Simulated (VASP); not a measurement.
A run of VASP 6.6.1:

File POSCAR:

```
WSe2
1.0
    3.3008854764      0.0000000000      0.0000000000
   -1.6504427382      2.8586506775      0.0000000000
    0.0000000000      0.0000000000     44.8155508752
W Se
2 4
Direct
    0.3333333333      0.6666666667      0.2378210186
    0.3333333333      0.6666666667      0.3869621080
    0.6666666667      0.3333333333      0.2749551972
    0.6666666667      0.3333333333      0.2006851156
    0.0000000000      0.0000000000      0.4240980111
    0.0000000000      0.0000000000      0.3498279295
```

The input INCAR.step1:

```
SYSTEM = WSe2
PREC = Accurate ; ENCUT = 440
ISMEAR = -1 ; SIGMA = 0.02
LREAL = .False. ; LASPH = .True.
NELM = 120 ; LDIPOL = .True.
IDIPOL = 3 ; DIPOL = 0.5 0.5 0.312
NBANDS = 35 ; GGA = PE
ALGO = Normal ; EDIFF = 1E-5
LWAVE = .True. ; LCHARG = .False.
GGA_COMPAT = .False. ; NELMDL = -8
```

The input INCAR.step2:

```
SYSTEM = WSe2
PREC = Accurate ; ENCUT = 440
EDIFF = 1E-6 ; ISMEAR = -1
SIGMA = 0.02 ; LREAL = .False.
LASPH = .True. ; NELM = 120
ALGO = Normal ; ISIF = 2
LWAVE = .False. ; LCHARG = .True.
LDIPOL = .True. ; IDIPOL = 3
DIPOL = 0.5 0.5 0.312 ; METAGGA = R2SCAN
LMIXTAU = .True. ; LUSE_VDW = .True.
IVDW_NL = 2 ; BPARAM = 11.95
CPARAM = 0.0093 ; LELF = .True.
LVHAR = .True. ; LVACPOTAV = .True.
NBANDS = 35 ; ISTART = 1
GGA_COMPAT = .False.
```

File KPOINTS:

```
Automatic mesh
0
Gamma
  12 12 1
  0 0 0
```

Potentials or basis: VASP PAW PBE potentials, release 64 (W_sv, Se).

Command:

```console
$ cat potpaw_PBE.64/W_sv/POTCAR potpaw_PBE.64/Se/POTCAR > POTCAR
$ cp INCAR.step1 INCAR
$ mpirun -np 1 vasp_std > vasp.out
$ cp INCAR.step2 INCAR
$ mpirun -np 1 vasp_std > vasp.out
```

Hardware: 1 thread of Oxide Virtual Turin-like Processor (shared host).

How long does it take, and how much memory?

Run time: 68 min on 1 thread of Oxide Virtual Turin-like Processor (shared host), peak memory 1.2 GiB. Counts: k points 19.
